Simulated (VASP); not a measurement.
## TePtS: single point with LDA

The system is TePtS, a slab with vacuum.

```
Pt S Te
1.0
     3.73165    0.00000    0.00000
    -1.86583    3.23171    0.00000
     0.00000    0.00000   30.10577
Pt S Te
1 1 1
Direct
  0.00000 0.00000 0.30185
  0.33333 0.66667 0.34059
  0.66667 0.33333 0.25440
```

```json
{"Program": "VASP 6.6.1", "Task": "single point", "Functional": "LDA", "Potentials or basis": "VASP PAW LDA potentials, release 64 (Pt, S, Te)", "Cutoff": "520 eV", "k mesh": "12 × 12 × 1", "Occupations": "fermi-dirac, width 0.02 eV", "Spin": "no spin polarisation", "Dipole correction": "yes", "Further INCAR settings": "ALGO = Normal; EDIFF = 1e-06; NBANDS = 18"}
```

The largest force is 0.022 eV/Å and the band gap on the k mesh is 0.85 eV, indirect (least direct gap 1.34 eV).

Forces on the atoms (eV/Å):
```
Pt   0.000  0.000  0.014
S    0.000  0.000  0.008
Te   0.000  0.000 -0.022
```

Levels at points of the mesh, in eV from the valence-band top:
```tsv
k point	band 9	band 10	band 11	band 12	band 13	band 14
(0.00, 0.00, 0.00)	-0.51	-0.04	-0.04	3.05	3.05	3.94
(0.50, 0.00, 0.00)	-2.34	-2.02	-1.43	2.19	2.60	4.00
```

Run time: 3.2 min on 1 thread of Intel Xeon 6975P-C (shared host), peak memory 0.42 GiB.

Caveat: spin-orbit coupling is left out, which moves the levels of the heavy elements.
